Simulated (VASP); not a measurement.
Wanted: the native input for a VASP 6.6.1 run.

```yaml
Task: single point
Functional: PBE
Dispersion: D3(BJ)
Potentials_or_basis: VASP PAW PBE potentials, release 64 (Se, Sn_d)
Cutoff: 400 eV
k_mesh: 9 × 9 × 1
Occupations: gaussian, width 0.02 eV
Spin: no spin polarisation
Dipole_correction: yes
Further_INCAR_settings: ALGO = Normal; EDIFF = 1e-06; NBANDS = 20; NELMDL = -8
```

The structure of SnSe2 lies in POSCAR:

```
SnSe2
1.0
    3.7490000000      0.0000000000      0.0000000000
   -1.8745000000      3.2467292388      0.0000000000
    0.0000000000      0.0000000000     32.3737046298
Se Sn
2 1
Direct
    0.6666666667      0.3333333333      0.4518436330
    0.3333333333      0.6666666667      0.5481563670
    0.0000000000      0.0000000000      0.5000000000
```

One way to write it, as run:

INCAR

```
SYSTEM = SnSe2
PREC = Accurate
ENCUT = 400
EDIFF = 1E-6
ISMEAR = 0
SIGMA = 0.02
LREAL = .False.
LASPH = .True.
NELM = 120
ALGO = Normal
ISIF = 2
LWAVE = .False.
LCHARG = .True.
LDIPOL = .True.
IDIPOL = 3
DIPOL = 0.5 0.5 0.500
GGA = PE
IVDW = 12
LELF = .True.
LVHAR = .True.
LVACPOTAV = .True.
NBANDS = 20
GGA_COMPAT = .False.
NELMDL = -8
```

KPOINTS

```
regular mesh
0
Gamma
  9 9 1
  0 0 0
```

Potentials or basis: VASP PAW PBE potentials, release 64 (Se, Sn_d).

Run with:

```bash
$ cat potpaw_PBE.64/Se/POTCAR potpaw_PBE.64/Sn_d/POTCAR > POTCAR
$ mpirun -np 1 vasp_std > vasp.out
```

It gave:

```json
{
  "Largest force": "0.726 eV/Å",
  "Band gap on the k mesh": "0.93 eV (least direct gap 1.29 eV)",
  "Dispersion energy per atom": "-0.266 eV",
  "Ionisation potential of the upper face": "5.91 eV"
}
```

Caveat: spin-orbit coupling is left out, which moves the levels of the heavy elements.

Run time: 2 min on 1 thread of Intel(R) Xeon(R) Processor (Emerald Rapids), on a shared host, peak memory 0.37 GiB.
